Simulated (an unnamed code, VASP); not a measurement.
## One calculation of YP2, two programs

```
CELL_PARAMETERS angstrom
4.23118 0.00000 0.00000
-2.11559 3.66432 0.00000
0.00000 0.00000 4.12483
ATOMIC_POSITIONS crystal
P 0.33330 0.66670 0.50000
P 0.66660 0.33330 0.50000
Y 0.00000 0.00000 0.00000
```

Alike in both runs: task single point; functional r2SCAN; k mesh 5 × 5 × 5; no spin polarisation.

|  | VASP | unnamed code |
| --- | --- | --- |
| version | VASP 6.6.1 | unnamed code |
| potentials or method | VASP PAW PBE potentials, release 64 (P, Y_sv) | PAW plane waves |
| plane-wave cutoff (eV) | 550 | 500 |
| occupations | fermi-dirac, width 0.1 eV | fermi-dirac |
| valence electrons in the cell | 21 | 21 |

The unnamed code gave:

```
gap on the k mesh at the Fermi level (eV)                     : none
pressure (GPa)                                                : -9.0
traceless stress, the component that is largest in VASP (GPa) : -7.55
```

**Question.** Estimate VASP's values.

**Answer.** gap on the k mesh at the Fermi level (eV): none; pressure (GPa): -9.0; traceless stress, the component that is largest in VASP (GPa): -7.56.

VASP's potentials were made for PBE, not for r2SCAN. A gap of «none» marks a metal or a gap that the smearing closes. The unnamed code's warnings: structure snapped to symmetry.
